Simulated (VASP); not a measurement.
Write the native input for VASP 6.6.1 that does the following.

- Task: relaxation of cell and atoms
- Functional: PBE
- Potentials or basis: VASP PAW PBE potentials, release 64 (Na_pv, Sc_sv)
- Cutoff: 600 eV
- k mesh: 6 × 6 × 6
- Occupations: gaussian, width 0.1 eV
- Spin: no spin polarisation
- Dipole correction: no
- Further INCAR settings: ALGO = Normal; EDIFF = 1e-06; IBRION = 2; EDIFFG = -0.04; NSW = 90; ISIF = 3

The structure of NaSc lies in POSCAR:

```
NaSc
1.0
    3.4508996149      0.0000000000      0.0000000000
    0.0000000000      3.4508996149      0.0000000000
    0.0000000000      0.0000000000      3.4508996149
Na Sc
1 1
Direct
    0.0000000000      0.0000000000      0.0000000000
    0.5000000000      0.5000000000      0.5000000000
```

These files were run (other wordings do the same):

INCAR

```
  PREC = Accurate
  ENCUT = 600
  EDIFF = 1E-6
  ISMEAR = 0
  SIGMA = 0.1
  LREAL = False
  LASPH = True
  NELM = 80
  ALGO = Normal
  ISIF = 3
  LWAVE = False
  LCHARG = False
  GGA = PE
  IBRION = 2
  NSW = 90
  EDIFFG = -0.04
```

KPOINTS

```
Automatic mesh
0
Gamma
  6 6 6
```

Potentials or basis: VASP PAW PBE potentials, release 64 (Na_pv, Sc_sv).

Launch:

```sh
$ cat potpaw_PBE.64/Na_pv/POTCAR potpaw_PBE.64/Sc_sv/POTCAR > POTCAR
$ mpirun -np 1 vasp_std > vasp.out
```

Results of the run:

```
Relaxed volume                        : 27.94 Å³/atom
Relaxed cell                          : a = 3.823 Å, b = 3.823 Å, c = 3.823 Å, α = 90.00°, β = 90.00°, γ = 90.00°
Space group after relaxing (to 0.1 Å) : Pm-3m (No. 221)
Energy gained by relaxing             : 247.2 meV/atom
Ionic steps                           : 4
Pressure after relaxing               : -0.1 GPa
Band gap on the k mesh                : zero (bands 9 and 10 overlap by 0.35 eV)
```

Caveat: the volume moved by over 15 % at a fixed basis, so the end points are rough.

Run time: 63 s on 1 thread of Intel Xeon 8259CL, with other jobs on the host, peak memory 0.17 GiB.
